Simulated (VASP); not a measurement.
# SiCl (P6_3mc) in VASP: single point with PBEsol

Aim: the single point of SiCl with PBEsol.

All numbers are computed with VASP 6.6.1; they aren't measurements. Logs are shortened: lines on timing, memory, paths and dates and some standing lists are left out, and cuts for length are marked.

## Step 1: The cell of the first run

The structure is hexagonal, space group P6_3mc (No. 186). Conventional cell: a = 3.399 Å, b = 3.399 Å, c = 9.778 Å, α = 90.00°, β = 90.00°, γ = 120.00°. Within 3.4 Å of Si (site symmetry 3m) lie 4 Cl at 2.60 to 3.01 Å and 6 Si at 3.40 Å. Cl (site symmetry 3m) has 4 Si at 2.60 to 3.01 Å and 6 Cl at 3.40 Å within 3.4 Å.

## Step 2: Single point, PBEsol (Sn replaced by Si, lengths x 0.930, strained)

INCAR

```
SYSTEM = SiCl
PREC     = Accurate       ! precision mode
ENCUT    = 500            ! plane-wave cutoff, eV
EDIFF    = 1E-6           ! SCF threshold, eV
ISMEAR   = 0              ! smearing method
SIGMA    = 0.1            ! smearing width, eV
LREAL    = .False.        ! projectors in reciprocal space
LASPH    = .True.         ! aspherical terms in the spheres
NELM     = 120            ! most SCF steps
ALGO     = Normal         ! electronic algorithm
ISIF     = 2              ! what is computed and relaxed
LWAVE    = .False.        ! write WAVECAR
LCHARG   = .False.        ! write CHGCAR
GGA      = PS             ! functional
NBANDS   = 19             ! bands
GGA_COMPAT= .False.
```

KPOINTS

```
Automatic mesh
0
Gamma
  6 6 2
  0 0 0
```

POSCAR

```
SiCl
1.0
    3.3988498972      0.0000000000      0.0000000000
   -1.6994249486      2.9434903546      0.0000000000
    0.0000000000      0.0000000000      9.7782676577
Si Cl
2 2
Direct
    0.3333333300      0.6666666700      0.3205100000
    0.6666666700      0.3333333300      0.8205100000
    0.3333333300      0.6666666700      0.0544910000
    0.6666666700      0.3333333300      0.5544910000
```

Potentials or basis: VASP PAW PBE potentials, release 64 (Si, Cl).

Command:

```bash
$ cat potpaw_PBE.64/Si/POTCAR potpaw_PBE.64/Cl/POTCAR > POTCAR
$ mpirun -np 1 vasp_std > vasp.out
```

OUTCAR:

```text
SYSTEM = SiCl
   PREC = Accurate
   ENCUT = 500
   EDIFF = 1E-6
   ISMEAR = 0
   LREAL = .False.
   LASPH = .True.
   NELM = 120
   ISIF = 2
   GGA = PS

 ion  position               nearest neighbor table
   1  0.333  0.667  0.321-   3 2.60
   2  0.667  0.333  0.821-   4 2.60
   3  0.333  0.667  0.054-   1 2.60
   4  0.667  0.333  0.554-   2 2.60

  LATTYP: Found a hexagonal cell.
 ALAT       =     3.3988498972
 C/A-ratio  =     2.8769342435

  Lattice vectors:

 A1 = (   3.3988498972,   0.0000000000,   0.0000000000)
 A2 = (  -1.6994249486,   2.9434903546,   0.0000000000)
 A3 = (   0.0000000000,   0.0000000000,   9.7782676577)

Analysis of symmetry for initial positions (statically):
=====================================================================
 Subroutine PRICEL returns:
 Original cell was already a primitive cell.

 Routine SETGRP: Setting up the symmetry group for a
 hexagonal supercell.

 Subroutine GETGRP returns: Found 12 space group operations
 (whereof  6 operations were pure point group operations)
 out of a pool of 24 trial point group operations.

The static configuration has the point symmetry C_3v.
 The point group associated with its full space group is C_6v.

Analysis of symmetry for dynamics (positions and initial velocities):
=====================================================================
 Subroutine PRICEL returns:
 Original cell was already a primitive cell.

 Routine SETGRP: Setting up the symmetry group for a
 hexagonal supercell.

 Subroutine GETGRP returns: Found 12 space group operations
 (whereof  6 operations were pure point group operations)
 out of a pool of 24 trial point group operations.

The dynamic configuration has the point symmetry C_3v.
 The point group associated with its full space group is C_6v.

 Subroutine INISYM returns: Found 12 space group operations
 (whereof  6 operations are pure point group operations),
 and found     1 'primitive' translations

----------------------------------------------------------------------------------------

                                     Primitive cell

  volume of cell :      97.8265

  direct lattice vectors                    reciprocal lattice vectors
     3.398849897  0.000000000  0.000000000     0.294217171  0.169866363  0.000000000
    -1.699424949  2.943490355  0.000000000     0.000000000  0.339732725  0.000000000
     0.000000000  0.000000000  9.778267658     0.000000000  0.000000000  0.102267604

  length of vectors
     3.398849897  3.398849897  9.778267658     0.339732725  0.339732725  0.102267604

  position of ions in fractional coordinates (direct lattice)
     0.333333330  0.666666670  0.320510000
     0.666666670  0.333333330  0.820510000
     0.333333330  0.666666670  0.054491000
     0.666666670  0.333333330  0.554491000

  ion indices of the primitive-cell ions
   primitive index   ion index
                 1           1
                 2           2
                 3           3
                 4           4

----------------------------------------------------------------------------------------

 KPOINTS: Automatic mesh

Automatic generation of k-mesh.
 Grid dimensions read from file:
 generate k-points for:    6    6    2

 Generating k-lattice:

  Cartesian coordinates                     Fractional coordinates (reciprocal lattice)
     0.049036195  0.028311060  0.000000000     0.166666667  0.000000000  0.000000000
     0.000000000  0.056622121  0.000000000     0.000000000  0.166666667  0.000000000
     0.000000000  0.000000000  0.051133802     0.000000000  0.000000000  0.500000000

  Length of vectors
     0.056622121  0.056622121  0.051133802

  Shift w.r.t. Gamma in fractional coordinates (k-lattice)
     0.000000000  0.000000000  0.000000000

 Subroutine IBZKPT returns following result:
 ===========================================

 Found     14 irreducible k-points:

 Following reciprocal coordinates:
            Coordinates               Weight
  0.000000  0.000000  0.000000      1.000000
  0.166667  0.000000  0.000000      6.000000
  0.333333  0.000000  0.000000      6.000000
  0.500000  0.000000  0.000000      3.000000
  0.166667  0.166667  0.000000      6.000000
  0.333333  0.166667  0.000000     12.000000
  0.333333  0.333333  0.000000      2.000000
  0.000000  0.000000  0.500000      1.000000
  0.166667  0.000000  0.500000      6.000000
  0.333333  0.000000  0.500000      6.000000
  0.500000  0.000000  0.500000      3.000000
  0.166667  0.166667  0.500000      6.000000
  0.333333  0.166667  0.500000     12.000000
  0.333333  0.333333  0.500000      2.000000
   k-points           NKPTS =     14   k-points in BZ     NKDIM =     14   number of bands    NBANDS=     19
   number of dos      NEDOS =    301   number of ions     NIONS =      4
   total plane-waves  NPLWV =  56448
   dimension x,y,z NGX =    28 NGY =   28 NGZ =   72
   dimension x,y,z NGXF=    56 NGYF=   56 NGZF=  144
   ions per type =               2   2
   NGX,Y,Z   is equivalent  to a cutoff of  13.70, 13.70, 12.24 a.u.
   NGXF,Y,Z  is equivalent  to a cutoff of  27.39, 27.39, 24.48 a.u.
 SYSTEM =  SiCl
   PREC   = accura    normal or accurate (medium, high low for compatibility)
   ISTART =      0    job   : 0-new  1-cont  2-samecut
   ICHARG =      2    charge: 1-file 2-atom 10-const
   ISPIN  =      1    spin polarized calculation?
   LNONCOLLINEAR =      F non collinear calculations
   LSORBIT =      F    spin-orbit coupling
   LASPH  =      T    aspherical Exc in radial PAW
   ENCUT  =  500.0 eV  36.75 Ry    6.06 a.u.   6.20  6.20 17.83*2*pi/ulx,y,z
   NELM   =    120;   NELMIN=  2; NELMDL= -5     # of ELM steps
   EDIFF  = 0.1E-05   stopping-criterion for ELM
   LREAL  =      F    real-space projection
   EDIFFG = 0.1E-04   stopping-criterion for IOM
   NSW    =      0    number of steps for IOM
   IBRION =     -1    ionic relax: 0-MD 1-quasi-New 2-CG
   NFREE  =      0    steps in history (QN), initial steepest desc. (CG)
   ISIF   =      2    stress and relaxation
   ISYM   =      2    0-nonsym 1-usesym 2-fastsym
   POTIM  = 0.5000    time-step for ionic-motion
   TEBEG  =    0.0;   TEEND  =   0.0 temperature during run
   PSTRESS=    0.0 pullay stress
   NELECT =      22.0000    total number of electrons
   NUPDOWN=      -1.0000    fix difference up-down
   EMIN   =  10.00;   EMAX   =-10.00  energy-range for DOS
   EFERMI =   0.00;   METHOD = LEGACY
   ISMEAR =     0;   SIGMA  =   0.10  broadening in eV -4-tet -1-fermi 0-gaus
   EFERMI_NEDOS =   21; number of points for ismear=-14 and -15
   IALGO  =     38    algorithm
   IMIX   =      4    mixing-type and parameters
     AMIX     =   0.40;   BMIX     =  1.00
     AMIX_MAG =   1.60;   BMIX_MAG =  1.00
  volume/ion in A,a.u.               =      24.46       165.04
  Fermi-wavevector in a.u.,A,eV,Ry     =   0.995551  1.881319 13.485033  0.991122
  Thomas-Fermi vector in A             =   2.127579
   LORBIT       =      0    0 simple, 1 ext, 2 COOP (PROOUT), +10 PAW based schemes
   GGA     = PS    functional components
   LHFCALC =     F    Hartree Fock is set to
   AEXX    =    0.0000 exact exchange contribution
   IVDW    =     0    specifies the selected vdW correction
   LEPSILON=     F    determine dielectric tensor
   LRPA    =     F    only Hartree local field effects (RPA)
 non-spin polarized calculation
 Gauss-broadening in eV      SIGMA  =   0.10
  energy-cutoff  :      500.00
  volume of cell :       97.83
 maximum number of plane-waves:      2508
 NGX is ok and might be reduce to    28

 number of electron      22.0000000 magnetization

 Free energy of the ion-electron system (eV)
  ---------------------------------------------------
  ext. energy  EPLUGINS =         0.00000000
  ---------------------------------------------------
  free energy    TOTEN  =       -14.19693528 eV

  energy without entropy =      -14.18715612  energy(sigma->0) =      -14.19204570

 E-fermi :   2.6983     XC(G=0):  -9.0848

 val. band max:        2.5939401809   @ k =   0.3333   0.1667   0.5000
 cond. band min:       2.7098357584   @ k =   0.3333   0.3333   0.0000
 fundamental gap:      0.1158955774
 Fermi energy:         2.6982809718

 k-point     1 :       0.0000    0.0000    0.0000
  band No.  band energies     occupation
      1     -12.1416      2.00000
      2     -12.0185      2.00000
      3      -5.9557      2.00000
      4      -4.5241      2.00000
      5      -2.1007      2.00000
      6       1.4621      2.00000
[... 11 lines left out ...]
     18      10.5542      0.00000
     19      12.6138      0.00000

 k-point     2 :       0.1667    0.0000    0.0000
  band No.  band energies     occupation
      1     -11.9748      2.00000
      2     -11.8663      2.00000
      3      -5.5726      2.00000
      4      -4.2045      2.00000
      5      -1.8776      2.00000
      6       0.7239      2.00000
[... 11 lines left out ...]
     18      11.1876      0.00000
     19      11.7545      0.00000

 k-point     3 :       0.3333    0.0000    0.0000
  band No.  band energies     occupation
      1     -11.6046      2.00000
      2     -11.5363      2.00000
      3      -4.5205      2.00000
      4      -3.4271      2.00000
      5      -1.4463      2.00000
      6      -0.8791      2.00000
[... 11 lines left out ...]
     18       9.8568      0.00000
     19      10.5145      0.00000

 k-point     4 :       0.5000    0.0000    0.0000
  band No.  band energies     occupation
      1     -11.3917      2.00000
      2     -11.3605      2.00000
      3      -3.5821      2.00000
      4      -2.9763      2.00000
      5      -1.7097      2.00000
      6      -1.4293      2.00000
[... 11 lines left out ...]
     18       9.4089      0.00000
     19       9.9596      0.00000

 k-point     5 :       0.1667    0.1667    0.0000
  band No.  band energies     occupation
      1     -11.7036      2.00000
      2     -11.6227      2.00000
      3      -4.8471      2.00000
      4      -3.6411      2.00000
      5      -1.5326      2.00000
      6      -0.3013      2.00000
[... 11 lines left out ...]
     18      11.0091      0.00000
     19      11.7640      0.00000
[... 114 lines left out ...]
      2     -11.3762      2.00000
      3      -3.3486      2.00000
      4      -3.3486      2.00000
      5      -1.3133      2.00000
      6      -1.3133      2.00000
[... 11 lines left out ...]
     18       8.9572      0.00000
     19      10.7149      0.00000

 k-point    12 :       0.1667    0.1667    0.5000
  band No.  band energies     occupation
      1     -11.6638      2.00000
      2     -11.6638      2.00000
      3      -4.3768      2.00000
      4      -4.3768      2.00000
      5      -0.5384      2.00000
      6      -0.5384      2.00000
[... 11 lines left out ...]
     18      11.0826      0.00000
     19      12.0040      0.00000

 k-point    13 :       0.3333    0.1667    0.5000
  band No.  band energies     occupation
      1     -11.3799      2.00000
      2     -11.3799      2.00000
      3      -3.3881      2.00000
      4      -3.3881      2.00000
      5      -1.0336      2.00000
      6      -1.0336      2.00000
[... 11 lines left out ...]
     18      10.3686      0.00000
     19      11.4701      0.00000

 k-point    14 :       0.3333    0.3333    0.5000
  band No.  band energies     occupation
      1     -11.2817      2.00000
      2     -11.2817      2.00000
      3      -2.9084      2.00000
      4      -2.9084      2.00000
      5      -0.7542      2.00000
      6      -0.7542      2.00000
[... 11 lines left out ...]
     18      10.3413      0.00000
     19      11.7813      0.00000

------------------------ aborting loop because EDIFF is reached ----------------------------------------

  FORCE on cell =-STRESS in cart. coord.  units (eV):
  Direction    XX          YY          ZZ          XY          YZ          ZX
  --------------------------------------------------------------------------------------
  -------------------------------------------------------------------------------------
  Total       -3.7637133     -3.7637133     -9.1833244      0.0000000      0.0000000      0.0000000
  in kB      -61.6411294    -61.6411294   -150.4021290      0.0000000      0.0000000      0.0000000
  external PRESSURE =     -91.2281292 kB  Pullay stress =       0.0000000 kB

 VOLUME and BASIS-vectors are now :
 -----------------------------------------------------------------------------
  energy-cutoff  :      500.00
  volume of cell :       97.83
      direct lattice vectors                 reciprocal lattice vectors
     3.398849897  0.000000000  0.000000000     0.294217171  0.169866363  0.000000000
    -1.699424949  2.943490355  0.000000000     0.000000000  0.339732725  0.000000000
     0.000000000  0.000000000  9.778267658     0.000000000  0.000000000  0.102267604

 POSITION                                       TOTAL-FORCE (eV/Angst)
 -----------------------------------------------------------------------------------
     -0.00000      1.96233      3.13403        -0.000000     -0.000000     -0.544634
      1.69942      0.98116      8.02317        -0.000000      0.000000     -0.544634
     -0.00000      1.96233      0.53283         0.000000      0.000000      0.544634
      1.69942      0.98116      5.42196        -0.000000     -0.000000      0.544634
 -----------------------------------------------------------------------------------
    total drift:                                0.000002     -0.000001     -0.000269

  FREE ENERGIE OF THE ION-ELECTRON SYSTEM (eV)
  ---------------------------------------------------
  free  energy   TOTEN  =       -14.1969352798 eV

  energy  without entropy=      -14.1871561225  energy(sigma->0) =      -14.19204570
```

It took 44 s on 1 thread of Intel Xeon 8481C, shared host; peak memory 0.22 GiB.

What came out:

- Free energy: -14.1969 eV
- Pressure: -9.1 GPa
- Largest force: 0.545 eV/Å
- Band gap on the k mesh: zero (bands 11 and 12 overlap by 3.63 eV)

Forces on the atoms (eV/Å):
```
Si   0.000  0.000 -0.545
Si   0.000  0.000 -0.545
Cl   0.000  0.000  0.545
Cl   0.000  0.000  0.545
```

Stress tensor (GPa, compression positive):
```
 -6.16   0.00   0.00
  0.00  -6.16   0.00
  0.00   0.00 -15.04
```

Caveat: the cell differs from its parent crystal (Sn replaced by Si, lengths x 0.930, strained); the stress differs along the axes, from -15 to -6 GPa; the PAW data sets were made with another functional, which shifts forces and pressure a little.

The gap in the log of VASP goes by the Fermi energy; the results here count the filled bands.